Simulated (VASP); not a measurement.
# Ga (P6_3/mmc) in VASP: further runs

Ga is run at these levels: LDA; tasks: single point.

All numbers are computed with VASP 6.6.1; they aren't measurements. Logs are shortened: lines on timing, memory, paths and dates and some standing lists are left out, and cuts for length are marked.

## Step 1: The cell of the first run

Symmetry: P6_3/mmc, No. 194, hexagonal system. Conventional cell: a = 2.406 Å, b = 2.406 Å, c = 3.980 Å, α = 90.00°, β = 90.00°, γ = 120.00°. Ga (site symmetry -6m2) has 12 Ga at 2.41 to 2.43 Å within 3.2 Å.

This isn't the form of Ga at room conditions, which is orthorhombic.

## Step 2: Single point, LDA

INCAR reads:

```
  PREC = Accurate
  ENCUT = 500
  EDIFF = 1E-6
  ISMEAR = -1
  SIGMA = 0.05
  LREAL = F
  LASPH = T
  NELM = 120
  ALGO = Normal
  ISIF = 2
  LWAVE = F
  LCHARG = F
  GGA = CA
  NBANDS = 20
  GGA_COMPAT = F
```

KPOINTS reads:

```
regular mesh
0
Gamma
  16 16 9
```

POSCAR reads:

```
Ga
1.0
    2.4055547792      0.0000000000      0.0000000000
   -1.2027773896      2.0832715490      0.0000000000
    0.0000000000      0.0000000000      3.9797712972
Ga
2
Direct
    0.3333333333      0.6666666667      0.2500000000
    0.6666666667      0.3333333333      0.7500000000
```

Potentials or basis: VASP PAW LDA potentials, release 64 (Ga_d).

On the command line:

```
cat potpaw_LDA.64/Ga_d/POTCAR > POTCAR
mpirun -np 1 vasp_std > vasp.out
```

OUTCAR:

```text
PREC = Accurate
   ENCUT = 500
   EDIFF = 1E-6
   ISMEAR = -1
   LREAL = F
   LASPH = T
   NELM = 120
   ISIF = 2
   GGA = CA

 ion  position               nearest neighbor table
   1  0.333  0.667  0.250-   2 2.43   2 2.43   2 2.43   2 2.43   2 2.43   2 2.43
   2  0.667  0.333  0.750-   1 2.43   1 2.43   1 2.43   1 2.43   1 2.43   1 2.43

  LATTYP: Found a hexagonal cell.
 ALAT       =     2.4055547792
 C/A-ratio  =     1.6544089254

  Lattice vectors:

 A1 = (   2.4055547792,   0.0000000000,   0.0000000000)
 A2 = (  -1.2027773896,   2.0832715490,   0.0000000000)
 A3 = (   0.0000000000,   0.0000000000,   3.9797712972)

Analysis of symmetry for initial positions (statically):
=====================================================================
 Subroutine PRICEL returns:
 Original cell was already a primitive cell.

 Routine SETGRP: Setting up the symmetry group for a
 hexagonal supercell.

 Subroutine GETGRP returns: Found 24 space group operations
 (whereof 12 operations were pure point group operations)
 out of a pool of 24 trial point group operations.

The static configuration has the point symmetry D_3d.
 The point group associated with its full space group is D_6h.

Analysis of symmetry for dynamics (positions and initial velocities):
=====================================================================
 Subroutine PRICEL returns:
 Original cell was already a primitive cell.

 Routine SETGRP: Setting up the symmetry group for a
 hexagonal supercell.

 Subroutine GETGRP returns: Found 24 space group operations
 (whereof 12 operations were pure point group operations)
 out of a pool of 24 trial point group operations.

The dynamic configuration has the point symmetry D_3d.
 The point group associated with its full space group is D_6h.

 Subroutine INISYM returns: Found 24 space group operations
 (whereof 12 operations are pure point group operations),
 and found     1 'primitive' translations

----------------------------------------------------------------------------------------

                                     Primitive cell

  volume of cell :      19.9443

  direct lattice vectors                    reciprocal lattice vectors
     2.405554779  0.000000000  0.000000000     0.415704522  0.240007118  0.000000000
    -1.202777390  2.083271549  0.000000000     0.000000000  0.480014236  0.000000000
     0.000000000  0.000000000  3.979771297     0.000000000  0.000000000  0.251270720

  length of vectors
     2.405554779  2.405554779  3.979771297     0.480014236  0.480014236  0.251270720

  position of ions in fractional coordinates (direct lattice)
     0.333333333  0.666666667  0.250000000
     0.666666667  0.333333333  0.750000000

  ion indices of the primitive-cell ions
   primitive index   ion index
                 1           1
                 2           2

----------------------------------------------------------------------------------------

 KPOINTS: regular mesh

Automatic generation of k-mesh.
 Grid dimensions read from file:
 generate k-points for:   16   16    9

 Generating k-lattice:

  Cartesian coordinates                     Fractional coordinates (reciprocal lattice)
     0.025981533  0.015000445  0.000000000     0.062500000 -0.000000000  0.000000000
     0.000000000  0.030000890  0.000000000     0.000000000  0.062500000  0.000000000
     0.000000000  0.000000000  0.027918969     0.000000000  0.000000000  0.111111111

  Length of vectors
     0.030000890  0.030000890  0.027918969

  Shift w.r.t. Gamma in fractional coordinates (k-lattice)
     0.000000000  0.000000000  0.000000000

 Subroutine IBZKPT returns following result:
 ===========================================

 Found    150 irreducible k-points:

 Following reciprocal coordinates:
            Coordinates               Weight
  0.000000  0.000000  0.000000      1.000000
  0.062500 -0.000000  0.000000      6.000000
  0.125000 -0.000000  0.000000      6.000000
  0.187500  0.000000  0.000000      6.000000
  0.250000 -0.000000  0.000000      6.000000
  0.312500 -0.000000  0.000000      6.000000
[... 16 lines left out ...]
  0.187500  0.187500  0.000000      6.000000
  0.250000  0.187500  0.000000     12.000000
 [... further k-points ...]
   k-points           NKPTS =    150   k-points in BZ     NKDIM =    150   number of bands    NBANDS=     20
   number of dos      NEDOS =    301   number of ions     NIONS =      2
   total plane-waves  NPLWV =   9720
   dimension x,y,z NGX =    18 NGY =   18 NGZ =   30
   dimension x,y,z NGXF=    36 NGYF=   36 NGZF=   60
   ions per type =               2
   NGX,Y,Z   is equivalent  to a cutoff of  12.44, 12.44, 12.53 a.u.
   NGXF,Y,Z  is equivalent  to a cutoff of  24.88, 24.88, 25.06 a.u.
 SYSTEM =  unknown system
   PREC   = accura    normal or accurate (medium, high low for compatibility)
   ISTART =      0    job   : 0-new  1-cont  2-samecut
   ICHARG =      2    charge: 1-file 2-atom 10-const
   ISPIN  =      1    spin polarized calculation?
   LNONCOLLINEAR =      F non collinear calculations
   LSORBIT =      F    spin-orbit coupling
   LASPH  =      T    aspherical Exc in radial PAW
   ENCUT  =  500.0 eV  36.75 Ry    6.06 a.u.   4.39  4.39  7.26*2*pi/ulx,y,z
   NELM   =    120;   NELMIN=  2; NELMDL= -5     # of ELM steps
   EDIFF  = 0.1E-05   stopping-criterion for ELM
   LREAL  =      F    real-space projection
   EDIFFG = 0.1E-04   stopping-criterion for IOM
   NSW    =      0    number of steps for IOM
   IBRION =     -1    ionic relax: 0-MD 1-quasi-New 2-CG
   NFREE  =      0    steps in history (QN), initial steepest desc. (CG)
   ISIF   =      2    stress and relaxation
   ISYM   =      2    0-nonsym 1-usesym 2-fastsym
   POTIM  = 0.5000    time-step for ionic-motion
   TEBEG  =    0.0;   TEEND  =   0.0 temperature during run
   PSTRESS=    0.0 pullay stress
   NELECT =      26.0000    total number of electrons
   NUPDOWN=      -1.0000    fix difference up-down
   EMIN   =  10.00;   EMAX   =-10.00  energy-range for DOS
   EFERMI =   0.00;   METHOD = LEGACY
   ISMEAR =    -1;   SIGMA  =   0.05  broadening in eV -4-tet -1-fermi 0-gaus
   EFERMI_NEDOS =   21; number of points for ismear=-14 and -15
   IALGO  =     38    algorithm
   IMIX   =      4    mixing-type and parameters
     AMIX     =   0.40;   BMIX     =  1.00
     AMIX_MAG =   1.60;   BMIX_MAG =  1.00
  volume/ion in A,a.u.               =       9.97        67.30
  Fermi-wavevector in a.u.,A,eV,Ry     =   1.788379  3.379546 43.515500  3.198299
  Thomas-Fermi vector in A             =   2.851568
   LORBIT       =      0    0 simple, 1 ext, 2 COOP (PROOUT), +10 PAW based schemes
   GGA     = CA    functional components
   LHFCALC =     F    Hartree Fock is set to
   AEXX    =    0.0000 exact exchange contribution
   IVDW    =     0    specifies the selected vdW correction
   LEPSILON=     F    determine dielectric tensor
   LRPA    =     F    only Hartree local field effects (RPA)
 non-spin polarized calculation
  energy-cutoff  :      500.00
  volume of cell :       19.94
 maximum number of plane-waves:       537
 NGX is ok and might be reduce to    18

 number of electron      25.9999964 magnetization

 Free energy of the ion-electron system (eV)
  ---------------------------------------------------
  ext. energy  EPLUGINS =         0.00000000
  ---------------------------------------------------
  free energy    TOTEN  =        -3.55803760 eV

  energy without entropy =       -3.55403842  energy(sigma->0) =       -3.55603801

 E-fermi :  13.8210     XC(G=0): -15.0287

 val. band max:       13.8176027153   @ k =   0.2500   0.1875   0.2222
 cond. band min:      13.8925627584   @ k =   0.3750   0.0000   0.1111
 fundamental gap:      0.0749600431
 Fermi energy:        13.8210375129

 k-point     1 :       0.0000    0.0000    0.0000
  band No.  band energies     occupation
      1      -4.0171      2.00000
      2      -3.7472      2.00000
      3      -3.0089      2.00000
      4      -2.9245      2.00000
      5      -2.9245      2.00000
      6      -2.8117      2.00000
[... 12 lines left out ...]
     19      33.0321      0.00000
     20      33.8736      0.00000

 k-point     2 :       0.0625   -0.0000    0.0000
  band No.  band energies     occupation
      1      -3.8774      2.00000
      2      -3.7091      2.00000
      3      -3.0318      2.00000
      4      -2.9003      2.00000
      5      -2.8911      2.00000
      6      -2.8195      2.00000
[... 12 lines left out ...]
     19      34.1977      0.00000
     20      35.0268      0.00000

 k-point     3 :       0.1250   -0.0000    0.0000
  band No.  band energies     occupation
      1      -3.6162      2.00000
      2      -3.5004      2.00000
      3      -3.0711      2.00000
      4      -2.8634      2.00000
      5      -2.7951      2.00000
      6      -2.7765      2.00000
[... 12 lines left out ...]
     19      33.7235      0.00000
     20      35.5554      0.00000

 k-point     4 :       0.1875    0.0000    0.0000
  band No.  band energies     occupation
      1      -3.5359      2.00000
      2      -3.2458      2.00000
      3      -3.0269      2.00000
      4      -2.8525      2.00000
      5      -2.8034      2.00000
      6      -2.7126      2.00000
[... 12 lines left out ...]
     19      34.4858      0.00000
     20      34.6480      0.00000

 k-point     5 :       0.2500   -0.0000    0.0000
  band No.  band energies     occupation
      1      -3.5554      2.00000
      2      -3.2697      2.00000
      3      -3.0580      2.00000
      4      -2.9304      2.00000
      5      -2.7806      2.00000
      6      -2.6790      2.00000
[... 12 lines left out ...]
     19      33.1094      0.00000
     20      33.4551      0.00000
[... 353 lines left out ...]
      6      -2.6622      2.00000
[... 12 lines left out ...]
     19      26.9411      0.00000
     20      31.3233      0.00000

 k-point    22 :       0.4375    0.1250    0.0000
  band No.  band energies     occupation
      1      -3.6828      2.00000
      2      -3.5487      2.00000
      3      -3.3707      2.00000
      4      -2.9574      2.00000
      5      -2.7662      2.00000
      6      -2.6361      2.00000
[... 12 lines left out ...]
     19      26.8091      0.00000
     20      31.2218      0.00000

 k-point    23 :       0.1875    0.1875    0.0000
  band No.  band energies     occupation
      1      -3.3443      2.00000
      2      -3.3300      2.00000
      3      -3.2466      2.00000
      4      -2.9370      2.00000
      5      -2.7911      2.00000
      6      -2.6945      2.00000
[... 12 lines left out ...]
     19      26.4294      0.00000
     20      35.0398      0.00000

 k-point    24 :       0.2500    0.1875    0.0000
  band No.  band energies     occupation
      1      -3.4181      2.00000
      2      -3.3821      2.00000
      3      -3.2781      2.00000
      4      -2.9708      2.00000
      5      -2.7503      2.00000
      6      -2.6636      2.00000
[... 12 lines left out ...]
     19      25.2687      0.00000
     20      35.2027      0.00000

 [... further k-points ...]

------------------------ aborting loop because EDIFF is reached ----------------------------------------

  FORCE on cell =-STRESS in cart. coord.  units (eV):
  Direction    XX          YY          ZZ          XY          YZ          ZX
  --------------------------------------------------------------------------------------
  -------------------------------------------------------------------------------------
  Total       16.5047851     16.5047851     16.5553081      0.0000000     -0.0000000      0.0000000
  in kB     1325.8708010   1325.8708011   1329.9294437      0.0000000     -0.0000000      0.0000000
  external PRESSURE =    1327.2236819 kB  Pullay stress =       0.0000000 kB

 VOLUME and BASIS-vectors are now :
 -----------------------------------------------------------------------------
  energy-cutoff  :      500.00
  volume of cell :       19.94
      direct lattice vectors                 reciprocal lattice vectors
     2.405554779  0.000000000  0.000000000     0.415704522  0.240007118  0.000000000
    -1.202777390  2.083271549  0.000000000     0.000000000  0.480014236  0.000000000
     0.000000000  0.000000000  3.979771297     0.000000000  0.000000000  0.251270720

 POSITION                                       TOTAL-FORCE (eV/Angst)
 -----------------------------------------------------------------------------------
     -0.00000      1.38885      0.99494        -0.000000      0.000000      0.000000
      1.20278      0.69442      2.98483         0.000000     -0.000000      0.000000
 -----------------------------------------------------------------------------------
    total drift:                               -0.000000      0.000000     -0.000000

  FREE ENERGIE OF THE ION-ELECTRON SYSTEM (eV)
  ---------------------------------------------------
  free  energy   TOTEN  =        -3.5580376005 eV

  energy  without entropy=       -3.5540384190  energy(sigma->0) =       -3.55603801
```

It took 32 s on 1 thread of Intel Xeon (Emerald Rapids), shared host; peak memory 0.15 GiB.

Results:

| Quantity | Value |
| --- | --- |
| Free energy | -3.5580 eV |
| Pressure | 132.7 GPa |
| Band gap on the k mesh | zero (bands 13 and 14 overlap by 9.19 eV) |

Caveat: the cell stands under pressure.

## Step 3: Single point, LDA

This run uses another cell than the first one, of 7.39 Å³/atom.

INCAR reads:

```
PREC = Accurate ; ENCUT = 500
EDIFF = 1E-6 ; ISMEAR = -1
SIGMA = 0.05 ; LREAL = F
LASPH = T ; NELM = 120
ALGO = Normal ; ISIF = 2
LWAVE = F ; LCHARG = F
GGA = CA ; NBANDS = 20
GGA_COMPAT = F
```

KPOINTS reads:

```
Automatic mesh
0
Gamma
  16 16 9
```

POSCAR reads:

```
Ga
1.0
    2.1775026618      0.0000000000      0.0000000000
   -1.0887513309      1.8857726219      0.0000000000
    0.0000000000      0.0000000000      3.6009052212
Ga
2
Direct
    0.3333333333      0.6666666667      0.2500000000
    0.6666666667      0.3333333333      0.7500000000
```

Potentials or basis: VASP PAW LDA potentials, release 64 (Ga_d).

On the command line:

```
cat potpaw_LDA.64/Ga_d/POTCAR > POTCAR
mpirun -np 1 vasp_std > vasp.out
```

Wall time 17 s (1 thread of Intel Xeon 8481C, shared host); peak memory 0.14 GiB.

It converged, with:

```
Free energy            : 4.3710 eV
Pressure               : 420.7 GPa
Band gap on the k mesh : zero (bands 13 and 14 overlap by 10.01 eV)
```

Stress tensor (GPa, compression positive):
```
420.53   0.00   0.00
  0.00 420.53   0.00
  0.00   0.00 421.10
```

Levels at points of the mesh, in eV from the Fermi level:
| k point | band 10 | band 11 | band 12 | band 13 | band 14 | band 15 | band 16 | band 17 |
| --- | --- | --- | --- | --- | --- | --- | --- | --- |
| (0.00, 0.00, 0.00) | -17.42 | -17.42 | -11.71 | -6.22 | 18.39 | 19.93 | 19.93 | 21.26 |
| (0.50, 0.00, 0.00) | -17.17 | -11.36 | -9.20 | -0.18 | 0.81 | 3.30 | 4.77 | 7.89 |

Caveat: the cell stands under pressure.

## Step 4: Single point, LDA (9.97 Å³/atom)

INCAR reads:

```
SYSTEM = Ga
ALGO = Normal
EDIFF = 1E-6
ENCUT = 500
GGA_COMPAT = .FALSE.
ISIF = 2
ISMEAR = -1
LASPH = .TRUE.
LCHARG = .FALSE.
LREAL = .FALSE.
LWAVE = .FALSE.
NBANDS = 20
NELM = 120
PREC = Accurate
SIGMA = 0.05
```

KPOINTS reads:

```
k-points
0
G
  16 16 9
  0 0 0
```

POSCAR reads:

```
Ga
1.0
    2.4055547792      0.0000000000      0.0000000000
   -1.2027773896      2.0832715490      0.0000000000
    0.0000000000      0.0000000000      3.9797712972
Ga
2
Direct
    0.3333333333      0.6666666667      0.2500000000
    0.6666666667      0.3333333333      0.7500000000
```

On the command line:

```
cat potpaw_LDA.64/Ga_d/POTCAR > POTCAR
mpirun -np 1 vasp_std > vasp.out
```

It took 44 s on 1 thread of Intel Xeon 8481C, shared host; peak memory 0.16 GiB.

It converged, with:

| Property | Result |
| --- | --- |
| Free energy | -3.5580 eV |
| Pressure | 132.7 GPa |
| Band gap on the k mesh | zero (bands 13 and 14 overlap by 9.19 eV) |

Stress tensor (GPa, compression positive):
```
132.59   0.00   0.00
  0.00 132.59   0.00
  0.00   0.00 132.99
```

Levels at points of the mesh, in eV from the Fermi level:
```csv
k point,band 10,band 11,band 12,band 13,band 14,band 15,band 16,band 17
"(0.00, 0.00, 0.00)",-15.90,-15.90,-8.42,-5.93,16.18,16.18,17.72,18.48
"(0.50, 0.00, 0.00)",-15.77,-8.62,-7.75,0.41,0.74,3.18,3.34,7.08
```

Caveat: the cell stands under pressure.

## Step 5: Single point, LDA (8.60 Å³/atom)

This run uses another cell than the first one, of 8.60 Å³/atom.

INCAR reads:

```
SYSTEM = Ga
ALGO = Normal ; EDIFF = 1E-6
ENCUT = 500 ; GGA_COMPAT = .FALSE.
ISIF = 2 ; ISMEAR = -1
LASPH = .TRUE. ; LCHARG = .FALSE.
LREAL = .FALSE. ; LWAVE = .FALSE.
NBANDS = 20 ; NELM = 120
PREC = Accurate ; SIGMA = 0.05
```

KPOINTS is that of step 4.

POSCAR reads:

```
Ga
1.0
    2.2895761707      0.0000000000      0.0000000000
   -1.1447880853      1.9828311277      0.0000000000
    0.0000000000      0.0000000000      3.7872191412
Ga
2
Direct
    0.3333333333      0.6666666667      0.2500000000
    0.6666666667      0.3333333333      0.7500000000
```

On the command line:

```
cat potpaw_LDA.64/Ga_d/POTCAR > POTCAR
mpirun -np 1 vasp_std > vasp.out
```

It took 40 s on 1 thread of Intel Xeon 8481C, shared host; peak memory 0.15 GiB.

The run converged. Its results:

| Item | Value |
| --- | --- |
| Free energy | -0.4530 eV |
| Pressure | 241.1 GPa |
| Band gap on the k mesh | zero (bands 13 and 14 overlap by 9.61 eV) |

Stress tensor (GPa, compression positive):
```
240.94   0.00   0.00
  0.00 240.94   0.00
  0.00   0.00 241.40
```

Levels at points of the mesh, in eV from the Fermi level:
| k point | band 10 | band 11 | band 12 | band 13 | band 14 | band 15 | band 16 | band 17 |
| --- | --- | --- | --- | --- | --- | --- | --- | --- |
| (0.00, 0.00, 0.00) | -16.53 | -16.53 | -9.91 | -6.06 | 18.00 | 18.00 | 18.20 | 20.27 |
| (0.50, 0.00, 0.00) | -16.34 | -9.89 | -8.41 | 0.16 | 0.81 | 3.35 | 3.99 | 7.54 |

Caveat: the cell stands under pressure.

## Step 6: Single point, LDA (8.60 Å³/atom)

This run uses another cell than the first one, of 8.60 Å³/atom.

INCAR reads:

```
ALGO = Normal
EDIFF = 1E-6
ENCUT = 500
GGA_COMPAT = F
ISIF = 2
ISMEAR = -1
LASPH = T
LCHARG = F
LREAL = F
LWAVE = F
NBANDS = 20
NELM = 120
PREC = Accurate
SIGMA = 0.05
```

KPOINTS reads:

```
k-points
0
Gamma
  16 16 9
```

POSCAR is that of step 5.

Potentials or basis: VASP PAW LDA potentials, release 64 (Ga_d).

On the command line:

```
cat potpaw_LDA.64/Ga_d/POTCAR > POTCAR
mpirun -np 1 vasp_std > vasp.out
```

Run time: 37 s. Hardware: 1 thread of Intel Xeon 8481C, shared host; peak memory 0.15 GiB.

Results (log left out):

| Quantity | Value |
| --- | --- |
| Free energy | -0.4530 eV |
| Pressure | 241.1 GPa |
| Band gap on the k mesh | zero (bands 13 and 14 overlap by 9.61 eV) |

Stress tensor (GPa, compression positive):
```
240.94   0.00   0.00
  0.00 240.94   0.00
  0.00   0.00 241.40
```

Levels at points of the mesh, in eV from the Fermi level:
| k point | band 9 | band 10 | band 11 | band 12 | band 13 | band 14 | band 15 | band 16 | band 17 | band 18 |
| --- | --- | --- | --- | --- | --- | --- | --- | --- | --- | --- |
| (0.00, 0.00, 0.00) | -17.21 | -16.53 | -16.53 | -9.91 | -6.06 | 18.00 | 18.00 | 18.20 | 20.27 | 20.27 |
| (0.50, 0.00, 0.00) | -16.42 | -16.34 | -9.89 | -8.41 | 0.16 | 0.81 | 3.35 | 3.99 | 7.54 | 14.46 |

Caveat: the cell stands under pressure.

## Step 7: Overview

```tsv
cell	gap on the mesh (eV)	pressure (GPa)
a = 2.406, b = 2.406, c = 3.980 Å, angles 90.0, 90.0, 120.0°, 2 atoms	none	132.7
a = 2.178, b = 2.178, c = 3.601 Å, angles 90.0, 90.0, 120.0°, 2 atoms	none	420.7
a = 2.290, b = 2.290, c = 3.787 Å, angles 90.0, 90.0, 120.0°, 2 atoms	none	241.1
```

Alike in all rows: task single point; level LDA; potentials or basis VASP PAW LDA potentials, release 64 (Ga_d); no spin polarisation; k mesh 16 × 16 × 9; cutoff (eV) 500; smearing fermi-dirac 0.05 eV.

Caveats: the cell stands under pressure.

Total energies depend on the potentials used, so only differences within one code and one set of settings carry meaning.

The gap in the log of VASP goes by the Fermi energy; the results here count the filled bands.